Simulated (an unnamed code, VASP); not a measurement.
## One calculation of Ag2O, two programs

The input INCAR:

```
ALGO = Normal
EDIFF = 1E-6
ENCUT = 600
GGA = PE
GGA_COMPAT = F
ISIF = 2
ISMEAR = -1
LASPH = T
LCHARG = F
LREAL = F
LWAVE = F
NBANDS = 37
NELM = 120
PREC = Accurate
SIGMA = 0.02
```

Contents of KPOINTS:

```
k-points
0
Gamma
  4 4 4
```

File POSCAR:

```
Ag2O
1.0
    4.8597848603      0.0000000000      0.0000000000
    0.0000000000      4.8597848603      0.0000000000
    0.0000000000      0.0000000000      4.8597848603
Ag O
4 2
Direct
    0.2500000000      0.2500000000      0.2500000000
    0.2500000000      0.7500000000      0.7500000000
    0.7500000000      0.7500000000      0.2500000000
    0.7500000000      0.2500000000      0.7500000000
    0.0000000000      0.0000000000      0.0000000000
    0.5000000000      0.5000000000      0.5000000000
```

Input for the unnamed code:

```yaml
crystal:
  lattice:
    - [4.8597848603, 0.0, 0.0]
    - [0.0, 4.8597848603, 0.0]
    - [0.0, 0.0, 4.8597848603]
  atoms:
    - { symbol: Ag, position: [0.25, 0.25, 0.25] }
    - { symbol: Ag, position: [0.25, 0.75, 0.75] }
    - { symbol: Ag, position: [0.75, 0.75, 0.25] }
    - { symbol: Ag, position: [0.75, 0.25, 0.75] }
    - { symbol: O, position: [0.0, 0.0, 0.0] }
    - { symbol: O, position: [0.5, 0.5, 0.5] }
kpoints:
  mp_grid: { grid: [4, 4, 4] }
hamiltonian:
  xc: pbe
scf:
  occupations: { method: fermi_dirac, width: 0.02 }
  n_extra_bands: 5
output:
  forces: true
  stress: true
  eigenvalues: true
```

Alike in both runs: task single point; functional PBE; k mesh 4 × 4 × 4; occupations fermi-dirac, width 0.02 eV; no spin polarisation.

```csv
,VASP,unnamed code
version,VASP 6.6.1,unnamed code
potentials or method,"VASP PAW PBE potentials, release 64 (Ag, O)","plane waves, PAW"
plane-wave cutoff (eV),600,420
valence electrons in the cell,56,88
```

|  | VASP | unnamed code | unnamed code less VASP |
| --- | --- | --- | --- |
| pressure (GPa) | -2.0 | -1.9 | +0.14 |

The functional is the same, so the differences come from potentials, cutoffs and numerics. VASP's potentials hold 56 valence electrons a cell and the unnamed code's 88, so a difference there can come from the potentials and not from the codes.

Time and hardware:

|  | unnamed code | VASP |
| --- | --- | --- |
| wall time | 1.5 s | not given |
| run on | 2 threads | 1 core |
| processor | Arm Neoverse V2 | Intel Xeon 6975P-C (Granite Rapids) |
| launch command | `dft run input.yaml --threads 2 --pin off --max-ram 3686MiB --backend cpu --events-out ev --progress --plain --runs-dir out` | `mpirun -np 1 vasp_std > vasp.out` |

Each time is that of a single run on a shared host, so it is rough. A time includes anything else that the run computed. The unnamed code was a development build.
